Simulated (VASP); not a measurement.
Wanted: the native input for a VASP 6.6.1 run.

- Task: single point
- Functional: LDA
- Potentials or basis: VASP PAW LDA potentials, release 64 (Se, Sn_d)
- Cutoff: 400 eV
- k mesh: 12 × 12 × 1
- Occupations: gaussian, width 0.03 eV
- Spin: no spin polarisation
- Dipole correction: yes
- Further INCAR settings: ALGO = Normal; EDIFF = 1e-06; NBANDS = 20; NELMDL = -8

The structure of SnSe2 lies in POSCAR:

```
SnSe2
1.0
    3.7689985156      0.0000000000      0.0000000000
   -1.8844992578      3.2640484613      0.0000000000
    0.0000000000      0.0000000000     30.1599999976
Se Sn
2 1
Direct
    0.3333333333      0.6666666667      0.2324904483
    0.6666666667      0.3333333333      0.3371381990
    0.0000000000      0.0000000000      0.2848143236
```

The input as run:

INCAR

```
PREC     = Accurate       # precision mode
ENCUT    = 400            # plane-wave cutoff, eV
EDIFF    = 1E-6           # SCF threshold, eV
ISMEAR   = 0              # smearing method
SIGMA    = 0.03           # smearing width, eV
LREAL    = F              # projectors in reciprocal space
LASPH    = T              # aspherical terms in the spheres
NELM     = 120            # most SCF steps
ALGO     = Normal         # electronic algorithm
ISIF     = 2              # what is computed and relaxed
LWAVE    = F              # write WAVECAR
LCHARG   = T              # write CHGCAR
LDIPOL   = T            
IDIPOL   = 3            
DIPOL    = 0.5 0.5 0.285
LELF     = T              # ELF
LVHAR    = T            
LVACPOTAV= T            
NBANDS   = 20             # bands
GGA_COMPAT= F            
NELMDL   = -8
```

KPOINTS

```
regular mesh
0
Gamma
  12 12 1
```

Potentials or basis: VASP PAW LDA potentials, release 64 (Se, Sn_d).

Run with:

```sh
$ cat potpaw_LDA.64/Se/POTCAR potpaw_LDA.64/Sn_d/POTCAR > POTCAR
$ mpirun -np 1 vasp_std > vasp.out
```

Results of the run:

The largest force is 0.035 eV/Å and the band gap on the k mesh is 0.71 eV (least direct gap 1.08 eV).

Caveat: semilocal functionals underestimate gaps, and a narrow one can read as zero; spin-orbit coupling is left out, which moves the levels of the heavy elements.

Wall time 3.5 min on 1 thread of Intel Xeon 8481C, on a shared host, peak memory 0.34 GiB.
